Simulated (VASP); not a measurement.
Write the native input for VASP 6.6.1 that does the following.

```
Task                   : single point
Functional             : PBE
Potentials or basis    : VASP PAW PBE potentials, release 64 (Si)
Cutoff                 : 520 eV
k mesh                 : 12 × 12 × 6
Occupations            : gaussian, width 0.05 eV
Spin                   : no spin polarisation
Dipole correction      : no
Further INCAR settings : ALGO = Normal; EDIFF = 1e-06; NBANDS = 16
```

The structure of Si lies in POSCAR:

```
Si
1.0
    3.6489003888      0.0000000000      0.0000000000
   -1.8244501944      3.5102296098      0.0000000000
    0.0000000000      0.0000000000      6.3646810974
Si
4
Direct
    0.3333333333      0.6666666667      0.0629320729
    0.6666666667      0.3333333333      0.5629320729
    0.3333333333      0.6666666667      0.4370679271
    0.6666666667      0.3333333333      0.9370679271
```

This cell differs from its parent crystal: engineering shear strain xy +0.0000, strain +e along x and -e along y -0.0525.

These files were run (other wordings do the same):

INCAR

```
  PREC = Accurate
  ENCUT = 520
  EDIFF = 1E-6
  ISMEAR = 0
  SIGMA = 0.05
  LREAL = F
  LASPH = T
  NELM = 60
  ALGO = Normal
  ISIF = 2
  LWAVE = F
  LCHARG = F
  GGA = PE
  NBANDS = 16
```

KPOINTS

```
regular mesh
0
Gamma
  12 12 6
```

Potentials or basis: VASP PAW PBE potentials, release 64 (Si).

Command:

```bash
$ cat potpaw_PBE.64/Si/POTCAR > POTCAR
$ mpirun -np 1 vasp_std > vasp.out
```

Results of the run:

| Quantity | Value |
| --- | --- |
| Pressure | 0.8 GPa |
| Largest force | 0.675 eV/Å |
| Band gap on the k mesh | zero (bands 8 and 9 overlap by 0.14 eV) |

Caveat: the cell differs from its parent crystal (engineering shear strain xy +0.0000, strain +e along x and -e along y -0.0525); the stress differs along the axes, from -8 to 10 GPa; semilocal functionals underestimate gaps, and a narrow one can read as zero.

Wall time 65 s on 1 thread of Intel(R) Xeon(R) 6975P-C (Granite Rapids) (shared host), peak memory 0.29 GiB.
